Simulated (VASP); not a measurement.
# WS2 in VASP: a series of runs, part 2 of 2

VASP 6.6.1. Earlier steps stand in the parts before.

## Step 4: Single point, PBE

The input, INCAR:

```
PREC     = Accurate       # precision mode
ENCUT    = 520            # plane-wave cutoff, eV
EDIFF    = 1E-6           # SCF threshold, eV
ISMEAR   = 0              # smearing method
SIGMA    = 0.011          # smearing width, eV
LREAL    = F              # projectors in reciprocal space
LASPH    = T              # aspherical terms in the spheres
NELM     = 100            # most SCF steps
ALGO     = Normal         # electronic algorithm
ISIF     = 2              # what is computed and relaxed
LWAVE    = F              # write WAVECAR
LCHARG   = F              # write CHGCAR
GGA      = PE             # functional
NBANDS   = 49             # bands
```

The input, KPOINTS:

```
Automatic mesh
0
Gamma
  10 10 1
```

The input, POSCAR:

```
WS2
1.0
    3.1829541699      0.0000000000      0.0000000000
   -1.5914770850      2.7565191702      0.0000000000
    0.0000000000      0.0000000000     28.5322178600
W S
3 6
Direct
    0.6666666667      0.3333333333      0.4343616800
    0.6666666667      0.3333333333      0.8855337800
    0.0000000000      0.0000000000      0.6592864300
    0.6666666667      0.3333333333      0.6046252100
    0.0000000000      0.0000000000      0.3797102500
    0.0000000000      0.0000000000      0.8308482800
    0.6666666667      0.3333333333      0.7139522100
    0.0000000000      0.0000000000      0.4890304200
    0.0000000000      0.0000000000      0.9401857300
```

Command:

```sh
> cat potpaw_PBE.64/W_sv/POTCAR potpaw_PBE.64/S/POTCAR > POTCAR
> mpirun -np 1 vasp_std > vasp.out
```

It took 8.1 min on 1 thread of Intel Xeon 8259CL, shared host; peak memory 0.41 GiB.

The run converged. Its results:

```yaml
Free_energy: -70.9866 eV
Largest_force: 0.268 eV/Å
Band_gap_on_the_k_mesh: 1.48 eV (least direct gap 2.11 eV)
```

Forces on the atoms (eV/Å):
```
W    0.000  0.000 -0.012
W    0.000  0.000  0.003
W    0.000  0.000  0.004
S    0.000  0.000 -0.208
S    0.000  0.000 -0.268
S    0.000  0.000 -0.203
S    0.000  0.000  0.212
S    0.000  0.000  0.205
S    0.000  0.000  0.267
```

Levels at points of the mesh, in eV from the valence-band top:
```csv
k point,band 37,band 38,band 39,band 40,band 41,band 42
"(0.00, 0.00, 0.00)",-0.68,-0.30,0.00,2.45,2.45,2.45
"(0.50, 0.00, 0.00)",-1.41,-1.37,-1.33,2.40,2.41,2.42
```

Caveat: spin-orbit coupling is left out, which moves the levels of the heavy elements.

## Step 5: Single point, PBE

The input, INCAR:

```
SYSTEM = WS2
PREC = Accurate
ENCUT = 520
EDIFF = 1E-6
ISMEAR = -1
SIGMA = 0.05
LREAL = .False.
LASPH = .True.
NELM = 80
ALGO = Normal
ISIF = 2
LWAVE = .False.
LCHARG = .False.
GGA = PE
NBANDS = 49
```

The input, KPOINTS:

```
regular mesh
0
Gamma
  10 10 1
  0 0 0
```

POSCAR is that of step 4.

Potentials or basis: VASP PAW PBE potentials, release 64 (W_sv, S).

Command:

```sh
> cat potpaw_PBE.64/W_sv/POTCAR potpaw_PBE.64/S/POTCAR > POTCAR
> mpirun -np 1 vasp_std > vasp.out
```

OUTCAR:

```text
SYSTEM = WS2
   PREC = Accurate
   ENCUT = 520
   EDIFF = 1E-6
   ISMEAR = -1
   LREAL = .False.
   LASPH = .True.
   NELM = 80
   ISIF = 2
   GGA = PE

 ion  position               nearest neighbor table
   1  0.667  0.333  0.434-   5 2.41   5 2.41   5 2.41   8 2.41   8 2.41   8 2.41
   2  0.667  0.333  0.886-   9 2.41   9 2.41   9 2.41   6 2.41   6 2.41   6 2.41
   3  0.000  0.000  0.659-   4 2.41   4 2.41   4 2.41   7 2.41   7 2.41   7 2.41
   4  0.667  0.333  0.605-   3 2.41   3 2.41   3 2.41
   5  0.000  0.000  0.380-   1 2.41   1 2.41   1 2.41
   6  0.000  0.000  0.831-   2 2.41   2 2.41   2 2.41
   7  0.667  0.333  0.714-   3 2.41   3 2.41   3 2.41
   8  0.000  0.000  0.489-   1 2.41   1 2.41   1 2.41
   9  0.000  0.000  0.940-   2 2.41   2 2.41   2 2.41

  LATTYP: Found a hexagonal cell.
 ALAT       =     3.1829541699
 C/A-ratio  =     8.9640680754

  Lattice vectors:

 A1 = (   3.1829541699,   0.0000000000,   0.0000000000)
 A2 = (  -1.5914770850,   2.7565191702,   0.0000000000)
 A3 = (   0.0000000000,   0.0000000000,  28.5322178600)

Analysis of symmetry for initial positions (statically):
=====================================================================
 Subroutine PRICEL returns:
 Original cell was already a primitive cell.

 Routine SETGRP: Setting up the symmetry group for a
 hexagonal supercell.

 Subroutine GETGRP returns: Found  6 space group operations
 (whereof  6 operations were pure point group operations)
 out of a pool of 24 trial point group operations.

The static configuration has the point symmetry C_3v.

Analysis of symmetry for dynamics (positions and initial velocities):
=====================================================================
 Subroutine PRICEL returns:
[... 133 lines left out ...]
  volume/ion in A,a.u.               =      27.82       187.71
  Fermi-wavevector in a.u.,A,eV,Ry     =   1.109849  2.097311 16.759190  1.231766
  Thomas-Fermi vector in A             =   2.246394
   LORBIT       =      0    0 simple, 1 ext, 2 COOP (PROOUT), +10 PAW based schemes
   GGA     = PE    functional components
   LHFCALC =     F    Hartree Fock is set to
   AEXX    =    0.0000 exact exchange contribution
   IVDW    =     0    specifies the selected vdW correction
   LEPSILON=     F    determine dielectric tensor
   LRPA    =     F    only Hartree local field effects (RPA)
 non-spin polarized calculation
  energy-cutoff  :      520.00
  volume of cell :      250.34
 maximum number of plane-waves:      6792
 NGX is ok and might be reduce to    24
   NGX = 11   NGY = 11   NGZ =107

 number of electron      78.0000002 magnetization

 Free energy of the ion-electron system (eV)
  ---------------------------------------------------
  ext. energy  EPLUGINS =         0.00000000
  ---------------------------------------------------
  free energy    TOTEN  =       -70.98657962 eV

  energy without entropy =      -70.98657957  energy(sigma->0) =      -70.98657959

 E-fermi :   3.4031     XC(G=0):  -7.4547

 val. band max:        2.7339473041   @ k =   0.0000   0.0000   0.0000
 cond. band min:       4.2145286813   @ k =   0.2000   0.2000   0.0000
 fundamental gap:      1.4805813771
 Fermi energy:         3.4031495135

 k-point     1 :       0.0000    0.0000    0.0000
  band No.  band energies     occupation
      1     -71.7180      2.00000
      2     -71.7166      2.00000
      3     -71.7165      2.00000
      4     -35.9557      2.00000
      5     -35.9541      2.00000
      6     -35.9539      2.00000
[... 717 lines left out ...]
     48       6.2746      0.00000
     49       7.6198      0.00000

------------------------ aborting loop because EDIFF is reached ----------------------------------------

  FORCE on cell =-STRESS in cart. coord.  units (eV):
  Direction    XX          YY          ZZ          XY          YZ          ZX
  --------------------------------------------------------------------------------------
  -------------------------------------------------------------------------------------
  Total        1.3775228      1.3775228      2.9543271     -0.0000000      0.0000000      0.0000000
  in kB        8.8162204      8.8162204     18.9078533     -0.0000000      0.0000000      0.0000000
  external PRESSURE =      12.1800980 kB  Pullay stress =       0.0000000 kB

 VOLUME and BASIS-vectors are now :
 -----------------------------------------------------------------------------
  energy-cutoff  :      520.00
  volume of cell :      250.34
      direct lattice vectors                 reciprocal lattice vectors
     3.182954170  0.000000000  0.000000000     0.314173547  0.181388182  0.000000000
    -1.591477085  2.756519170  0.000000000     0.000000000  0.362776363  0.000000000
     0.000000000  0.000000000 28.532217860     0.000000000  0.000000000  0.035048099

 POSITION                                       TOTAL-FORCE (eV/Angst)
 -----------------------------------------------------------------------------------
      1.59148      0.91884     12.39330        -0.000000      0.000000     -0.012344
      1.59148      0.91884     25.26624        -0.000000     -0.000000      0.002863
      0.00000      0.00000     18.81090        -0.000000     -0.000000      0.004101
      1.59148      0.91884     17.25130         0.000000     -0.000000     -0.208444
      0.00000      0.00000     10.83398        -0.000000     -0.000000     -0.268426
      0.00000      0.00000     23.70594         0.000000     -0.000000     -0.202801
      1.59148      0.91884     20.37064        -0.000000      0.000000      0.212500
      0.00000      0.00000     13.95312        -0.000000     -0.000000      0.205371
      0.00000      0.00000     26.82558         0.000000     -0.000000      0.267181
 -----------------------------------------------------------------------------------
    total drift:                               -0.000000      0.000000     -0.000295

  FREE ENERGIE OF THE ION-ELECTRON SYSTEM (eV)
  ---------------------------------------------------
  free  energy   TOTEN  =       -70.9865796208 eV

  energy  without entropy=      -70.9865795675  energy(sigma->0) =      -70.98657959
```

OSZICAR:

```text
N       E                     dE             d eps       ncg     rms          rms(c)
DAV:   1     0.782991940315E+03    0.78299E+03   -0.41883E+04  1588   0.148E+03
DAV:   2    -0.181111404683E+02   -0.80110E+03   -0.77705E+03  1652   0.394E+02
[... 17 lines left out ...]
DAV:  20    -0.709865654966E+02   -0.50353E-04   -0.13062E-06  1200   0.334E-03    0.204E-03
DAV:  21    -0.709865684300E+02   -0.29333E-05   -0.80644E-08   920   0.118E-03    0.160E-03
DAV:  22    -0.709865705597E+02   -0.21298E-05   -0.53788E-08   880   0.933E-04    0.116E-03
DAV:  23    -0.709865778735E+02   -0.73138E-05   -0.17290E-07  1000   0.965E-04    0.139E-03
DAV:  24    -0.709865789324E+02   -0.10589E-05   -0.22766E-08   912   0.491E-04    0.637E-04
DAV:  25    -0.709865796208E+02   -0.68840E-06   -0.38967E-08   896   0.669E-04
   1 F= -.70986580E+02 E0= -.70986580E+02  d E =-.532750E-07
```

stdout:

```text
POSCAR found type information on POSCAR W S
 POSCAR found :  2 types and       9 ions
 scaLAPACK will be used
 LDA part: xc-table for (Slater+PW92), standard interpolation
 POSCAR, INCAR and KPOINTS ok, starting setup
 FFT: planning ... GRIDC
 FFT: planning ... GRID_SOFT
 FFT: planning ... GRID
 WAVECAR not read
 entering main loop
```

It took 8.4 min on 1 thread of Intel Xeon 8259CL, shared host; peak memory 0.41 GiB.

Results:

| Property | Result |
| --- | --- |
| Free energy | -70.9866 eV |
| Largest force | 0.268 eV/Å |
| Band gap on the k mesh | 1.48 eV (least direct gap 2.11 eV) |

Forces in eV/Å, atoms in the order of the input:
```
W    0.000  0.000 -0.012
W    0.000  0.000  0.003
W    0.000  0.000  0.004
S    0.000  0.000 -0.208
S    0.000  0.000 -0.268
S    0.000  0.000 -0.203
S    0.000  0.000  0.212
S    0.000  0.000  0.205
S    0.000  0.000  0.267
```

Levels at points of the mesh, in eV from the valence-band top:
| k point | band 37 | band 38 | band 39 | band 40 | band 41 | band 42 |
| --- | --- | --- | --- | --- | --- | --- |
| (0.00, 0.00, 0.00) | -0.68 | -0.30 | 0.00 | 2.45 | 2.45 | 2.45 |
| (0.50, 0.00, 0.00) | -1.41 | -1.37 | -1.33 | 2.40 | 2.41 | 2.42 |

Caveat: spin-orbit coupling is left out, which moves the levels of the heavy elements.

## Step 6: The runs side by side

| task | level | cell | cutoff (eV) | smearing | gap on the mesh (eV) | largest force (eV/Å) |
| --- | --- | --- | --- | --- | --- | --- |
| relaxation of cell and atoms | PBEsol+D3(BJ) | relaxed from a = 3.183, b = 3.183, c = 28.532 Å, angles 90.0, 90.0, 120.0°, 9 atoms, atomic positions A | 600 | fermi-dirac 0.05 eV | 1.01 | 0.01 |
| single point | PBEsol+D4 | a = 3.128, b = 3.128, c = 26.984 Å, angles 90.0, 90.0, 120.0°, 9 atoms, atomic positions B | 520 | fermi-dirac 0.05 eV | 1.13 | 0.02 |
| single point | PBE | a = 3.183, b = 3.183, c = 28.532 Å, angles 90.0, 90.0, 120.0°, 9 atoms, atomic positions A | 520 | gaussian 0.011 eV | 1.48 | 0.27 |
| single point | PBE | a = 3.183, b = 3.183, c = 28.532 Å, angles 90.0, 90.0, 120.0°, 9 atoms, atomic positions A | 520 | fermi-dirac 0.05 eV | 1.48 | 0.27 |

Alike in all rows: potentials or basis VASP PAW PBE potentials, release 64 (W_sv, S); no spin polarisation; k mesh 10 × 10 × 1.

Caveats: spin-orbit coupling is left out, which moves the levels of the heavy elements; the PAW data sets were made with another functional, which shifts forces and pressure a little (at least some runs).

Absolute energies hang on the potentials; compare differences alone.
